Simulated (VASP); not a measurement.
# InSb (zinc blende type) in VASP: a series of runs, part 2 of 2

VASP 6.6.1. The steps go on from the part before.

## 3. Single point, PBE

Contents of INCAR:

```
SYSTEM = InSb
  ALGO = Normal
  EDIFF = 1E-6
  ENCUT = 520
  GGA = PE
  ISIF = 2
  ISMEAR = -1
  LASPH = .True.
  LCHARG = .False.
  LREAL = .False.
  LWAVE = .False.
  NBANDS = 16
  NELM = 100
  PREC = Accurate
  SIGMA = 0.1
```

Contents of KPOINTS:

```
k-points
0
Gamma
  8 8 8
  0 0 0
```

Contents of POSCAR:

```
InSb
1.0
    0.0000000000      3.3200000000      3.3200000000
    3.3200000000      0.0000000000      3.3200000000
    3.3200000000      3.3200000000      0.0000000000
In Sb
1 1
Direct
   -0.0030120482      0.0030120482      0.0030120482
    0.2500000000      0.2500000000      0.2500000000
```

Potentials or basis: VASP PAW PBE potentials, release 64 (In_d, Sb).

On the command line:

```sh
$ cat potpaw_PBE.64/In_d/POTCAR potpaw_PBE.64/Sb/POTCAR > POTCAR
$ mpirun -np 1 vasp_std > vasp.out
```

OUTCAR:

```text
SYSTEM = InSb
   EDIFF = 1E-6
   ENCUT = 520
   GGA = PE
   ISIF = 2
   ISMEAR = -1
   LASPH = .True.
   LREAL = .False.
   NELM = 100
   PREC = Accurate

 ion  position               nearest neighbor table
   1  0.997  0.003  0.003-   2 2.86   2 2.86   2 2.89   2 2.89
   2  0.250  0.250  0.250-   1 2.86   1 2.86   1 2.89   1 2.89

  LATTYP: Found a face centered cubic cell.
 ALAT       =     6.6400000000

  Lattice vectors:

 A1 = (   0.0000000000,   3.3200000000,   3.3200000000)
 A2 = (   3.3200000000,   0.0000000000,   3.3200000000)
 A3 = (   3.3200000000,   3.3200000000,   0.0000000000)

Analysis of symmetry for initial positions (statically):
=====================================================================
 Subroutine PRICEL returns:
 Original cell was already a primitive cell.

 Routine SETGRP: Setting up the symmetry group for a
 face centered cubic supercell.

 Subroutine GETGRP returns: Found  4 space group operations
 (whereof  4 operations were pure point group operations)
 out of a pool of 48 trial point group operations.

The static configuration has the point symmetry C_2v.

Analysis of symmetry for dynamics (positions and initial velocities):
[... 153 lines left out ...]
  ---------------------------------------------------
  free energy    TOTEN  =        -6.94884998 eV

  energy without entropy =       -6.94565187  energy(sigma->0) =       -6.94725092

 E-fermi :   4.5040     XC(G=0):  -8.3733

 val. band max:        4.3987969478   @ k =   0.0000   0.0000   0.0000
 cond. band min:       4.7503548989   @ k =   0.0000   0.5000   0.0000
 fundamental gap:      0.3515579511
 Fermi energy:         4.5039683198

 k-point     1 :       0.0000    0.0000    0.0000
  band No.  band energies     occupation
      1     -10.1094      2.00000
      2     -10.1074      2.00000
      3     -10.1051      2.00000
      4     -10.0410      2.00000
      5     -10.0410      2.00000
      6      -5.9149      2.00000
[... 433 lines left out ...]
      3     -10.0899      2.00000
      4     -10.0410      2.00000
      5     -10.0402      2.00000
      6      -4.7517      2.00000
[... 8 lines left out ...]
     15      12.0021      0.00000
     16      13.1960      0.00000

 [... further k-points ...]
[... 5 lines left out ...]
  --------------------------------------------------------------------------------------
  -------------------------------------------------------------------------------------
  Total       -0.0404308     -0.0377001     -0.0377001      0.0000000      0.1230553      0.0000000
  in kB       -0.8850714     -0.8252938     -0.8252938      0.0000000      2.6938088      0.0000000
  external PRESSURE =      -0.8452197 kB  Pullay stress =       0.0000000 kB

 VOLUME and BASIS-vectors are now :
 -----------------------------------------------------------------------------
  energy-cutoff  :      520.00
  volume of cell :       73.19
      direct lattice vectors                 reciprocal lattice vectors
     0.000000000  3.320000000  3.320000000    -0.150602410  0.150602410  0.150602410
     3.320000000  0.000000000  3.320000000     0.150602410 -0.150602410  0.150602410
     3.320000000  3.320000000  0.000000000     0.150602410  0.150602410 -0.150602410

 POSITION                                       TOTAL-FORCE (eV/Angst)
 -----------------------------------------------------------------------------------
      0.02000      3.32000      3.32000        -0.116562      0.000000      0.000000
      1.66000      1.66000      1.66000         0.116562     -0.000000     -0.000000
 -----------------------------------------------------------------------------------
    total drift:                               -0.000673     -0.000001     -0.000001

  FREE ENERGIE OF THE ION-ELECTRON SYSTEM (eV)
  ---------------------------------------------------
  free  energy   TOTEN  =        -6.9488499833 eV

  energy  without entropy=       -6.9456518663  energy(sigma->0) =       -6.94725092
```

OSZICAR:

```text
N       E                     dE             d eps       ncg     rms          rms(c)
DAV:   1     0.113717845928E+03    0.11372E+03   -0.78534E+03  3040   0.109E+03
DAV:   2     0.444131026877E+00   -0.11327E+03   -0.10975E+03  3472   0.280E+02
DAV:   3    -0.682363480255E+01   -0.72678E+01   -0.72432E+01  3696   0.731E+01
DAV:   4    -0.703386127199E+01   -0.21023E+00   -0.21018E+00  4016   0.144E+01
DAV:   5    -0.704586420398E+01   -0.12003E-01   -0.12003E-01  4488   0.282E+00    0.370E+00
DAV:   6    -0.695678304047E+01    0.89081E-01   -0.15075E-01  4504   0.557E+00    0.215E+00
DAV:   7    -0.694688309694E+01    0.98999E-02   -0.60251E-02  3904   0.217E+00    0.586E-01
DAV:   8    -0.694808072226E+01   -0.11976E-02   -0.69695E-03  4016   0.916E-01    0.214E-01
DAV:   9    -0.694874899200E+01   -0.66827E-03   -0.91404E-04  3584   0.257E-01    0.707E-02
DAV:  10    -0.694880181951E+01   -0.52828E-04   -0.48720E-05  4256   0.452E-02    0.320E-02
DAV:  11    -0.694884796219E+01   -0.46143E-04   -0.82921E-05  3336   0.538E-02    0.222E-02
DAV:  12    -0.694884917844E+01   -0.12162E-05   -0.12209E-06  3640   0.713E-03    0.725E-03
DAV:  13    -0.694884998326E+01   -0.80483E-06   -0.16107E-06  3512   0.695E-03
   1 F= -.69488500E+01 E0= -.69472509E+01  d E =-.319812E-02
```

stdout:

```text
POSCAR found type information on POSCAR InSb
 POSCAR found :  2 types and       2 ions
 scaLAPACK will be used
 LDA part: xc-table for (Slater+PW92), standard interpolation
 POSCAR, INCAR and KPOINTS ok, starting setup
 FFT: planning ... GRIDC
 FFT: planning ... GRID_SOFT
 FFT: planning ... GRID
 WAVECAR not read
 entering main loop
```

Wall time 34 s (1 thread of Intel Xeon 6975P-C (Granite Rapids), shared host); peak memory 0.28 GiB.

Results:

- Free energy: -6.9488 eV
- Pressure: -0.1 GPa
- Largest force: 0.117 eV/Å

Forces on the atoms (eV/Å):
```
In  -0.117  0.000  0.000
Sb   0.117  0.000  0.000
```

Levels at points of the mesh, in eV from the Fermi level:
| k point | band 5 | band 6 | band 7 | band 8 | band 9 | band 10 | band 11 | band 12 | band 13 | band 14 |
| --- | --- | --- | --- | --- | --- | --- | --- | --- | --- | --- |
| (0.00, 0.00, 0.00) | -14.54 | -10.42 | -0.75 | -0.19 | -0.14 | -0.11 | 2.79 | 2.82 | 2.85 | 5.51 |
| (0.50, 0.00, 0.00) | -14.54 | -9.22 | -5.47 | -1.07 | -1.01 | 0.29 | 3.62 | 3.70 | 5.99 | 7.71 |
| (0.00, 0.50, 0.00) | -14.54 | -9.24 | -5.41 | -1.08 | -1.02 | 0.25 | 3.60 | 3.69 | 5.96 | 7.72 |
| (0.50, 0.50, 0.00) | -14.54 | -8.71 | -5.76 | -2.17 | -2.17 | 1.21 | 1.32 | 7.57 | 7.57 | 8.19 |
| (0.00, 0.50, 0.50) | -14.54 | -8.71 | -5.76 | -2.19 | -2.16 | 1.20 | 1.34 | 7.54 | 7.60 | 8.19 |

Caveat: spin-orbit coupling is left out, which moves the levels of the heavy elements.

## 4. Single point, PBE, non-collinear spin, zero start, spin-orbit coupling

Contents of INCAR:

```
SYSTEM = InSb
PREC     = Accurate       ! precision mode
ENCUT    = 520            ! plane-wave cutoff, eV
EDIFF    = 1E-6           ! SCF threshold, eV
ISMEAR   = -1             ! smearing method
SIGMA    = 0.02           ! smearing width, eV
LREAL    = .FALSE.        ! projectors in reciprocal space
LASPH    = .TRUE.         ! aspherical terms in the spheres
NELM     = 150            ! most SCF steps
ALGO     = Normal         ! electronic algorithm
ISIF     = 2              ! what is computed and relaxed
LWAVE    = .FALSE.        ! write WAVECAR
LCHARG   = .TRUE.         ! write CHGCAR
MAGMOM   = 0 0 0 0 0 0    ! initial moments
LORBIT   = 11             ! projections on sites
LSORBIT  = .TRUE.         ! spin-orbit coupling
GGA_COMPAT= .FALSE.      
LORBMOM  = .TRUE.       
GGA      = PE             ! functional
LVHAR    = .TRUE.       
NBANDS   = 30             ! bands
```

Contents of KPOINTS:

```
regular mesh
0
G
  6 6 6
  0 0 0
```

Edit POSCAR of step 3 so:

```diff
@@ -8,3 +8,3 @@
 Direct
-   -0.0030120482      0.0030120482      0.0030120482
+    0.0000000000      0.0000000000      0.0000000000
     0.2500000000      0.2500000000      0.2500000000
```

On the command line:

```sh
$ cat potpaw_PBE.64/In_d/POTCAR potpaw_PBE.64/Sb/POTCAR > POTCAR
$ mpirun -np 1 vasp_ncl > vasp.out
```

It took 47 s on 1 thread of Intel Xeon 6975P-C (Granite Rapids), shared host; peak memory 0.41 GiB.

Results (log left out):

- Free energy: -7.0357 eV
- Pressure: 0.0 GPa
- Net moment: 0.00 μB per cell
- Valence electrons inside the program's atomic spheres: In 11.39; Sb 2.46

Moments on the atoms (μB; x, y, z):
```
In  0.00 0.00 0.00
Sb  0.00 0.00 0.00
```

## 5. Single point, HSE06

This run uses another cell than the first one, of 33.67 Å³/atom.

Contents of POSCAR:

```
InSb
1.0
    0.0000000000      3.2289949030      3.2289949030
    3.2289949030      0.0000000000      3.2289949030
    3.2289949030      3.2289949030      0.0000000000
In Sb
1 1
Direct
    0.0000000000      0.0000000000      0.0000000000
    0.2500000000      0.2500000000      0.2500000000
```

Contents of INCAR.step1:

```
SYSTEM = InSb
PREC = Accurate
ENCUT = 520
EDIFF = 1E-5
ISMEAR = -1
SIGMA = 0.05
LREAL = .FALSE.
LASPH = .TRUE.
NELM = 80
ALGO = Normal
ISIF = 2
LWAVE = .TRUE.
NBANDS = 16
GGA = PE
```

Contents of INCAR.step2:

```
SYSTEM = InSb
PREC = Accurate
ENCUT = 520
EDIFF = 1E-7
ISMEAR = -1
SIGMA = 0.05
LREAL = .FALSE.
LASPH = .TRUE.
NELM = 80
ALGO = Normal
ISIF = 2
LWAVE = .FALSE.
LCHARG = .TRUE.
GGA = PE
LHFCALC = .TRUE.
HFSCREEN = 0.2079
PRECFOCK = Normal
LELF = .TRUE.
LVHAR = .TRUE.
NBANDS = 16
ISTART = 1
```

Contents of KPOINTS:

```
regular mesh
0
G
  4 4 4
  0 0 0
```

On the command line:

```sh
$ cat potpaw_PBE.64/In_d/POTCAR potpaw_PBE.64/Sb/POTCAR > POTCAR
$ cp INCAR.step1 INCAR
$ mpirun -np 1 vasp_std > vasp.out
$ cp INCAR.step2 INCAR
$ mpirun -np 1 vasp_std > vasp.out
```

It took 9.8 min on 1 thread of Intel Xeon 6975P-C (Granite Rapids), shared host; peak memory 0.31 GiB.

It converged, with:

| Quantity | Value |
| --- | --- |
| Free energy | -8.3281 eV |
| Pressure | 1.7 GPa |
| Band gap on the k mesh | 0.63 eV |

Levels at points of the mesh, in eV from the valence-band top:
```
           k point  band 7  band 8  band 9  band 10  band 11  band 12
(0.00, 0.00, 0.00)    0.00    0.00    0.00     0.63     3.65     3.65
(0.50, 0.00, 0.00)   -6.12   -1.10   -1.10     1.21     4.53     4.53
(0.50, 0.50, 0.00)   -6.43   -2.48   -2.48     1.89     1.93     9.35
```

Caveat: the k points lie up to 0.42 Å⁻¹ apart; the PAW data sets were made with another functional, which shifts forces and pressure a little; spin-orbit coupling is left out, which moves the levels of the heavy elements.

## 6. Single point, HSE06

This run uses another cell than the first one, of 33.67 Å³/atom.

POSCAR is that of step 5.

Contents of INCAR.step1:

```
ALGO = Normal
EDIFF = 1E-5
ENCUT = 520
GGA = PE
ISIF = 2
ISMEAR = -1
LASPH = T
LCHARG = F
LREAL = F
LWAVE = T
NBANDS = 16
NELM = 80
PREC = Accurate
SIGMA = 0.05
```

Contents of INCAR.step2:

```
ALGO = Normal
EDIFF = 1E-6
ENCUT = 520
GGA = PE
HFSCREEN = 0.2079
ISIF = 2
ISMEAR = -1
ISTART = 1
LASPH = T
LCHARG = F
LHFCALC = T
LREAL = F
LWAVE = F
NBANDS = 16
NELM = 80
PREC = Accurate
PRECFOCK = Normal
SIGMA = 0.05
```

Contents of KPOINTS:

```
k-points
0
Gamma
  4 4 4
```

Potentials or basis: VASP PAW PBE potentials, release 64 (In_d, Sb).

On the command line:

```sh
$ cat potpaw_PBE.64/In_d/POTCAR potpaw_PBE.64/Sb/POTCAR > POTCAR
$ cp INCAR.step1 INCAR
$ mpirun -np 1 vasp_std > vasp.out
$ cp INCAR.step2 INCAR
$ mpirun -np 1 vasp_std > vasp.out
```

Wall time 5.3 min (1 thread of Intel Xeon 6975P-C (Granite Rapids), shared host); peak memory 0.31 GiB.

It converged, with:

```yaml
Free_energy: -8.3281 eV
Pressure: 1.7 GPa
Band_gap_on_the_k_mesh: 0.63 eV
```

Levels at points of the mesh, in eV from the valence-band top:
```
           k point  band 5  band 6  band 7  band 8  band 9  band 10  band 11  band 12  band 13  band 14
(0.00, 0.00, 0.00)  -16.32  -11.77    0.00    0.00    0.00     0.63     3.65     3.65     3.65     6.61
(0.50, 0.00, 0.00)  -16.31  -10.23   -6.12   -1.10   -1.10     1.21     4.53     4.53     6.89     9.37
(0.50, 0.50, 0.00)  -16.31   -9.53   -6.43   -2.48   -2.48     1.89     1.93     9.35     9.35     9.97
```

Caveat: the k points lie up to 0.42 Å⁻¹ apart; the PAW data sets were made with another functional, which shifts forces and pressure a little; spin-orbit coupling is left out, which moves the levels of the heavy elements.

## 7. Single point, HSE06

This run uses another cell than the first one, of 34.76 Å³/atom.

Contents of POSCAR:

```
InSb
1.0
    0.0000000000      3.2637179407      3.2637179407
    3.2637179407      0.0000000000      3.2637179407
    3.2637179407      3.2637179407      0.0000000000
In Sb
1 1
Direct
    0.0000000000      0.0000000000      0.0000000000
    0.2500000000      0.2500000000      0.2500000000
```

Contents of INCAR.step1:

```
SYSTEM = InSb
PREC = Accurate
ENCUT = 520
EDIFF = 1E-5
ISMEAR = -1
SIGMA = 0.05
LREAL = .False.
LASPH = .True.
NELM = 80
ALGO = Normal
ISIF = 2
LWAVE = .True.
LCHARG = .False.
NBANDS = 16
GGA = PE
```

Contents of INCAR.step2:

```
SYSTEM = InSb
PREC = Accurate
ENCUT = 520
EDIFF = 1E-6
ISMEAR = -1
SIGMA = 0.05
LREAL = .False.
LASPH = .True.
NELM = 80
ALGO = Normal
ISIF = 2
LWAVE = .False.
LCHARG = .False.
GGA = PE
LHFCALC = .True.
HFSCREEN = 0.2079
PRECFOCK = Normal
NBANDS = 16
ISTART = 1
```

Contents of KPOINTS:

```
regular mesh
0
Gamma
  4 4 4
  0 0 0
```

Potentials or basis: VASP PAW PBE potentials, release 64 (In_d, Sb).

On the command line:

```sh
$ cat potpaw_PBE.64/In_d/POTCAR potpaw_PBE.64/Sb/POTCAR > POTCAR
$ cp INCAR.step1 INCAR
$ mpirun -np 1 vasp_std > vasp.out
$ cp INCAR.step2 INCAR
$ mpirun -np 1 vasp_std > vasp.out
```

OUTCAR:

```text
SYSTEM = InSb
   PREC = Accurate
   ENCUT = 520
   EDIFF = 1E-6
   ISMEAR = -1
   LREAL = .False.
   LASPH = .True.
   NELM = 80
   ISIF = 2
   GGA = PE
   LHFCALC = .True.
   HFSCREEN = 0.2079
   PRECFOCK = Normal
   ISTART = 1

 ion  position               nearest neighbor table
   1  0.000  0.000  0.000-   2 2.83   2 2.83   2 2.83   2 2.83
   2  0.250  0.250  0.250-   1 2.83   1 2.83   1 2.83   1 2.83

  LATTYP: Found a face centered cubic cell.
 ALAT       =     6.5274358814

  Lattice vectors:

 A1 = (   0.0000000000,   3.2637179407,   3.2637179407)
 A2 = (   3.2637179407,   0.0000000000,   3.2637179407)
 A3 = (   3.2637179407,   3.2637179407,   0.0000000000)

Analysis of symmetry for initial positions (statically):
=====================================================================
 Subroutine PRICEL returns:
 Original cell was already a primitive cell.

 Routine SETGRP: Setting up the symmetry group for a
 face centered cubic supercell.

 Subroutine GETGRP returns: Found 24 space group operations
 (whereof 24 operations were pure point group operations)
 out of a pool of 48 trial point group operations.

[... 152 lines left out ...]

 E-fermi :   4.7221     XC(G=0):  -7.1718

 val. band max:        4.4878242597   @ k =   0.0000   0.0000   0.0000
 cond. band min:       4.9005859141   @ k =   0.0000   0.0000   0.0000
 fundamental gap:      0.4127616544
 Fermi energy:         4.7221355947

 k-point     1 :       0.0000    0.0000    0.0000
  band No.  band energies     occupation
      1     -11.8669      2.00000
      2     -11.8669      2.00000
      3     -11.8669      2.00000
      4     -11.7826      2.00000
      5     -11.7826      2.00000
      6      -7.0715      2.00000
[... 129 lines left out ...]
      3     -11.8280      2.00000
      4     -11.7909      2.00000
      5     -11.7805      2.00000
      6      -4.9151      2.00000
[... 8 lines left out ...]
     15      15.1877      0.00000
     16      15.9015      0.00000

------------------------ aborting loop because EDIFF is reached ----------------------------------------

  FORCE on cell =-STRESS in cart. coord.  units (eV):
  Direction    XX          YY          ZZ          XY          YZ          ZX
  --------------------------------------------------------------------------------------
  -------------------------------------------------------------------------------------
  Total        0.0387151      0.0387151      0.0387151      0.0000000      0.0000000     -0.0000000
  in kB        0.8921197      0.8921197      0.8921197      0.0000000      0.0000000     -0.0000000
  external PRESSURE =       0.8921197 kB  Pullay stress =       0.0000000 kB

 VOLUME and BASIS-vectors are now :
 -----------------------------------------------------------------------------
  energy-cutoff  :      520.00
  volume of cell :       69.53
      direct lattice vectors                 reciprocal lattice vectors
     0.000000000  3.263717941  3.263717941    -0.153199513  0.153199513  0.153199513
     3.263717941  0.000000000  3.263717941     0.153199513 -0.153199513  0.153199513
     3.263717941  3.263717941  0.000000000     0.153199513  0.153199513 -0.153199513

 POSITION                                       TOTAL-FORCE (eV/Angst)
 -----------------------------------------------------------------------------------
      0.00000      0.00000      0.00000         0.000000      0.000000      0.000000
      1.63186      1.63186      1.63186        -0.000000     -0.000000     -0.000000
 -----------------------------------------------------------------------------------
    total drift:                               -0.000008     -0.000011     -0.000005

  FREE ENERGIE OF THE ION-ELECTRON SYSTEM (eV)
  ---------------------------------------------------
  free  energy   TOTEN  =        -8.3403906202 eV

  energy  without entropy=       -8.3399505748  energy(sigma->0) =       -8.34017060
```

OUTCAR.step1:

```text
SYSTEM = InSb
   PREC = Accurate
   ENCUT = 520
   EDIFF = 1E-5
   ISMEAR = -1
   LREAL = .False.
[... 355 lines left out ...]
      0.00000      0.00000      0.00000         0.000000     -0.000000      0.000000
      1.63186      1.63186      1.63186        -0.000000      0.000000     -0.000000
 -----------------------------------------------------------------------------------
    total drift:                               -0.000000     -0.000000     -0.000000

  FREE ENERGIE OF THE ION-ELECTRON SYSTEM (eV)
  ---------------------------------------------------
  free  energy   TOTEN  =        -6.7878129310 eV

  energy  without entropy=       -6.7848111163  energy(sigma->0) =       -6.78631202
```

OSZICAR.step1:

```text
N       E                     dE             d eps       ncg     rms          rms(c)
DAV:   1     0.117564617172E+03    0.11756E+03   -0.78772E+03   256   0.112E+03
DAV:   2     0.585942962220E+00   -0.11698E+03   -0.11311E+03   296   0.298E+02
DAV:   3    -0.667276651829E+01   -0.72587E+01   -0.72351E+01   304   0.734E+01
DAV:   4    -0.689437700688E+01   -0.22161E+00   -0.22142E+00   336   0.150E+01
DAV:   5    -0.690658767229E+01   -0.12211E-01   -0.12210E-01   368   0.298E+00    0.406E+00
DAV:   6    -0.679935978171E+01    0.10723E+00   -0.16617E-01   368   0.600E+00    0.238E+00
DAV:   7    -0.678521375911E+01    0.14146E-01   -0.77715E-02   352   0.243E+00    0.641E-01
DAV:   8    -0.678683574481E+01   -0.16220E-02   -0.86705E-03   336   0.105E+00    0.264E-01
DAV:   9    -0.678770040993E+01   -0.86467E-03   -0.11573E-03   296   0.304E-01    0.779E-02
DAV:  10    -0.678775670718E+01   -0.56297E-04   -0.56873E-05   376   0.499E-02    0.421E-02
DAV:  11    -0.678781149213E+01   -0.54785E-04   -0.93953E-05   288   0.631E-02    0.274E-02
DAV:  12    -0.678781293101E+01   -0.14389E-05   -0.15506E-06   264   0.948E-03
   1 F= -.67878129E+01 E0= -.67863120E+01  d E =-.300181E-02
```

Wall time 6.8 min (1 thread of Intel Xeon 6975P-C (Granite Rapids), shared host); peak memory 0.32 GiB.

Results:

```
Free energy            : -8.3404 eV
Pressure               : 0.1 GPa
Band gap on the k mesh : 0.41 eV
```

Caveat: the PAW data sets were made with another functional, which shifts forces and pressure a little; spin-orbit coupling is left out, which moves the levels of the heavy elements.

## 8. Summary

```csv
level,spin,cell,k mesh,smearing,grid for exact exchange (PRECFOCK),share of exact exchange,screening parameter,gap on the mesh (eV),pressure (GPa)
PBE,off,"a = 4.695 Å, angles 60.0°, 2 atoms, atomic positions A",8 × 8 × 8,fermi-dirac 0.1 eV,-,-,-,none,-0.1
PBE,off,"a = 4.695 Å, angles 60.0°, 2 atoms, atomic positions B",8 × 8 × 8,fermi-dirac 0.1 eV,-,-,-,-,-0.1
PBE,"non-collinear, zero start, SOC","a = 4.695 Å, angles 60.0°, 2 atoms, atomic positions A",6 × 6 × 6,fermi-dirac 0.02 eV,-,-,-,-,0.0
HSE06,off,"a = 4.566 Å, angles 60.0°, 2 atoms, atomic positions A",4 × 4 × 4,fermi-dirac 0.05 eV,Normal,0.25,0.2079 1/Å,0.63,1.7
HSE06,off,"a = 4.616 Å, angles 60.0°, 2 atoms, atomic positions A",4 × 4 × 4,fermi-dirac 0.05 eV,Normal,0.25,0.2079 1/Å,0.41,0.1
```

Alike in all rows: task single point; potentials or basis VASP PAW PBE potentials, release 64 (In_d, Sb); cutoff (eV) 520.

Caveats: some runs use coarse meshes; spin-orbit coupling is left out, which moves the levels of the heavy elements (at least some runs); the PAW data sets were made with another functional, which shifts forces and pressure a little (at least some runs); semilocal functionals underestimate gaps, so a narrow gap can read as zero (at least some runs).

Total energies depend on the potentials used, so only differences within one code and one set of settings carry meaning.
